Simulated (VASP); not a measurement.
A run of VASP 6.6.1 is set up as follows.

Contents of INCAR:

```
SYSTEM = Li2HRh2
PREC = Accurate
ENCUT = 750
EDIFF = 1E-6
ISMEAR = 0
SIGMA = 0.2
LREAL = .FALSE.
LASPH = .TRUE.
NELM = 120
ALGO = Normal
ISIF = 2
LWAVE = .FALSE.
LCHARG = .FALSE.
GGA = PE
NBANDS = 26
GGA_COMPAT = .FALSE.
```

The input KPOINTS:

```
regular mesh
0
G
  7 7 2
  0 0 0
```

The input POSCAR:

```
Li2HRh2
1.0
    2.7801719956      0.0000000000      0.0000000000
   -1.3900859978      2.4076995751      0.0000000000
    0.0000000000      0.0000000000      9.2133564718
Li H Rh
2 1 2
Direct
    0.6666666667      0.3333333333      0.3520543020
    0.3333333333      0.6666666667      0.6479456980
    0.0000000000      0.0000000000      0.0000000000
    0.6666666667      0.3333333333      0.8721525498
    0.3333333333      0.6666666667      0.1278474502
```

Potentials or basis: VASP PAW PBE potentials, release 64 (Li_sv, H, Rh_pv).

The run is started by

```bash
$ cat potpaw_PBE.64/Li_sv/POTCAR potpaw_PBE.64/H/POTCAR potpaw_PBE.64/Rh_pv/POTCAR > POTCAR
$ mpirun -np 1 vasp_std > vasp.out
```

Problem. Estimate the pressure.

Solution. 0.1 GPa.

Problem. What does it give for the largest force?

Solution. 0.032 eV/Å.

Problem. Predict the band gap on the k mesh.

Solution. Zero (an odd number of electrons rules out a gap without spin polarisation).

Forces on the atoms (eV/Å):
```
Li   0.000  0.000 -0.010
Li   0.000  0.000  0.010
H    0.000  0.000  0.000
Rh   0.000  0.000 -0.032
Rh   0.000  0.000  0.032
```

Caveat: the k points lie up to 0.37 Å⁻¹ apart, too coarse for converged energies and pressures of a metal.

The PBE single point behind this (5 atoms in its input) took 50 s (wall time) on one MPI rank of Intel Xeon 8481C. The host was shared, so the time is rough.
